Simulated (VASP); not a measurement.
Input of a VASP 6.6.1 run:

The input INCAR:

```
SYSTEM = HfO2
PREC     = Accurate       ! precision mode
ENCUT    = 520            ! plane-wave cutoff, eV
EDIFF    = 1E-6           ! SCF threshold, eV
ISMEAR   = 0              ! smearing method
SIGMA    = 0.05           ! smearing width, eV
LREAL    = .FALSE.        ! projectors in reciprocal space
LASPH    = .TRUE.         ! aspherical terms in the spheres
NELM     = 120            ! most SCF steps
ALGO     = Normal         ! electronic algorithm
ISIF     = 2              ! what is computed and relaxed
LWAVE    = .FALSE.        ! write WAVECAR
LCHARG   = .FALSE.        ! write CHGCAR
LDIPOL   = .TRUE.       
IDIPOL   = 3            
DIPOL    = 0.5 0.5 0.445
GGA      = PE             ! functional
IVDW     = 12             ! dispersion correction
NBANDS   = 106            ! bands
GGA_COMPAT= .FALSE.      
NELMDL   = -8
```

KPOINTS

```
regular mesh
0
G
  3 3 1
  0 0 0
```

Contents of POSCAR:

```
HfO2
1.0
    5.1260959497      0.0000000000      0.0000000000
    0.0000000000      5.2021810367      0.0000000000
    0.0000000000      0.0000000000     29.0269087171
O Hf
16 8
Direct
    0.6347922140      0.2419181659      0.2756063375
    0.5361300047      0.7580818341      0.2831179084
    0.1832406024      0.3358219386      0.3078692271
    0.0731427257      0.8358219386      0.3409926139
    0.7202533234      0.2580818341      0.3657439326
    0.6215911141      0.7419181659      0.3732555036
    0.2687017118      0.1641780614      0.3980068223
    0.1586038351      0.6641780614      0.4311302091
    0.8043877277      0.2427922979      0.4565585586
    0.7076957642      0.7587773435      0.4657177905
    0.3508955796      0.3328594015      0.4885341387
    0.2455468103      0.8328287516      0.5227431700
    0.8790611700      0.2690905718      0.5459962896
    0.7904230457      0.7551805875      0.5584620611
    0.4203240377      0.1785475089      0.5789024173
    0.3273944847      0.6749685730      0.6155542949
    0.8445046142      0.5424419734      0.3168971770
    0.4118787138      0.0424419734      0.3319646640
    0.9299657236      0.9575580266      0.4070347722
    0.4973398232      0.4575580266      0.4221022592
    0.0165816326      0.5411996271      0.4970774186
    0.5862705864      0.0483804767      0.5123682473
    0.1169343622      0.9467282295      0.5884214879
    0.6414068223      0.4720082905      0.6011460293
```

Potentials or basis: VASP PAW PBE potentials, release 64 (O, Hf_pv).

Launch:

```sh
$ cat potpaw_PBE.64/O/POTCAR potpaw_PBE.64/Hf_pv/POTCAR > POTCAR
$ mpirun -np 1 vasp_std > vasp.out
```

Predict the dispersion energy per atom.

-0.172 eV.

Estimate the band gap on the k mesh.

zero (bands 88 and 89 overlap by 0.03 eV).

What does it give for the largest force?

3.613 eV/Å.

Forces on the atoms (eV/Å):
```
O   -0.167  0.308  1.707
O    1.551  0.249  1.210
O   -0.755  0.213  0.302
O   -0.366  0.097  0.647
O    0.214  0.373  1.225
O    0.256 -0.372  1.574
O   -0.081  0.323  1.212
O   -0.123 -0.255  1.012
O   -0.044  0.093  0.648
O    0.031  0.120  0.609
O   -0.045 -0.180  0.452
O   -0.147  0.239  0.718
O   -0.132 -0.056  1.064
O    0.069 -0.333  0.689
O    0.445  0.581  0.664
O    0.057 -0.135  0.569
Hf  -1.169 -1.496 -1.399
Hf   0.431  0.472 -3.556
Hf   0.187  0.208 -2.103
Hf  -0.035 -0.256 -1.874
Hf   0.100 -0.070 -1.246
Hf   0.011  0.141 -1.070
Hf   0.188  0.198 -1.221
Hf  -0.478 -0.463 -1.834
```

Caveat: the k points lie up to 0.41 Å⁻¹ apart; spin-orbit coupling is left out, which moves the levels of the heavy elements.

The PBE+D3(BJ) single point behind this (24 atoms in its input) took 51 min (wall time) on one MPI rank of virtual AMD Turin. The host was shared with other jobs.
